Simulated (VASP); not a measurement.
Here is a VASP 6.6.1 calculation.

File INCAR:

```
SYSTEM = H15C2NO6
PREC = Accurate ; ENCUT = 520
EDIFF = 1E-6 ; ISMEAR = -1
SIGMA = 0.05 ; LREAL = .False.
LASPH = .True. ; NELM = 120
ALGO = Normal ; ISIF = 2
LWAVE = .False. ; LCHARG = .False.
GGA = PE ; IVDW = 12
NBANDS = 50 ; GGA_COMPAT = .False.
```

Contents of KPOINTS:

```
regular mesh
0
Gamma
  1 1 1
  0 0 0
```

The input POSCAR:

```
H15C2NO6
1.0
    7.0277810000      0.0000000000      0.0000000000
    0.0000000000      7.0277810000      0.0000000000
    0.0000000000      0.0000000000      7.0277810000
O H C N
6 15 2 1
Direct
    0.4124630520      0.6987696401      0.5804250303
    0.8649671923      0.7056281350      0.5080124153
    0.2520710307      0.1679762076      0.4081658208
    0.4528314129      0.2335587862      0.8117071377
    0.0833833610      0.8430968466      1.1591425515
    0.6747933665      0.4619381281      0.3016883992
    0.5417641785      0.6279649295      0.5601199013
    0.3832504172      0.6496787535      0.7058700321
    1.0066904475      0.7090146947      0.5768677197
    0.8402652274      0.5679032969      0.4821721109
    0.2343129360      0.1186434239      0.2835745735
    0.3027840509      0.2976046066      0.4141847903
    0.4646843719      0.1343382783      0.7220629100
    0.3575239467      0.1787050564      0.8990177696
   -0.0416774512      0.8335347957      1.0900026623
    0.1505880732      0.7447443226      1.0893623464
    0.7367048006      0.5546416429      0.2419824977
    0.5495191156      0.5039428519      0.2905895901
    0.7244107351      0.1258149621      0.0860015416
    0.5865293753      0.1346370924      0.2490686605
    0.7595285055     -0.0616126200      0.2711809033
    0.6618305266      0.0212158005      0.1858765946
    0.5301388874     -0.0998181361      0.0813628085
    0.4204314278     -0.1911414143     -0.0048379424
```

Potentials or basis: VASP PAW PBE potentials, release 64 (O, H, C, N).

Run with:

```bash
$ cat potpaw_PBE.64/O/POTCAR potpaw_PBE.64/H/POTCAR potpaw_PBE.64/C/POTCAR potpaw_PBE.64/N/POTCAR > POTCAR
$ mpirun -np 1 vasp_gam > vasp.out
```

(1) What does it give for the pressure?

(2) Predict the largest force.

(3) Predict the dispersion energy per atom.

Results:

(1) 0.5 GPa.

(2) 5.835 eV/Å.

(3) -0.029 eV.

Caveat: the k points lie up to 0.89 Å⁻¹ apart, too coarse for converged energies, forces and pressures; the atoms stand as in a frame of molecular dynamics.

The PBE+D3(BJ) single point behind this (24 atoms in its input) took 42 s of wall time on one MPI rank of Intel Xeon 8481C. The host was shared, so the time is rough.
